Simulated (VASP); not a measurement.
I, 1 atom in the cell. The structure is tetragonal, space group I4/mmm (No. 139). Conventional cell: a = 3.182 Å, b = 3.182 Å, c = 8.901 Å, α = 90.00°, β = 90.00°, γ = 90.00°. Within 4.2 Å of I (site symmetry 4/mmm) lie 4 I at 3.18 Å.  This cell differs from its parent crystal: strained.

- Program: VASP 6.6.1
- Task: single point
- Functional: PBE
- Potentials or basis: VASP PAW PBE potentials, release 64 (I)
- Cutoff: 520 eV
- k mesh: 18 × 18 × 18
- Occupations: gaussian, width 0.1 eV
- Spin: no spin polarisation
- Dipole correction: no
- Further INCAR settings: ALGO = Fast; EDIFF = 1e-06; NBANDS = 10

Potentials or basis: VASP PAW PBE potentials, release 64 (I).

The run is started by

```console
$ cat potpaw_PBE.64/I/POTCAR > POTCAR
$ mpirun -np 1 vasp_std > vasp.out
```

Hardware: 1 thread of Oxide Virtual Turin-like Processor, on a shared host.

Q: How long does it take, and how much memory?

A: Wall time 11 min on 1 thread of Oxide Virtual Turin-like Processor, with other jobs on the host, peak memory 0.36 GiB. Counts: scf iterations 12, k points 480.
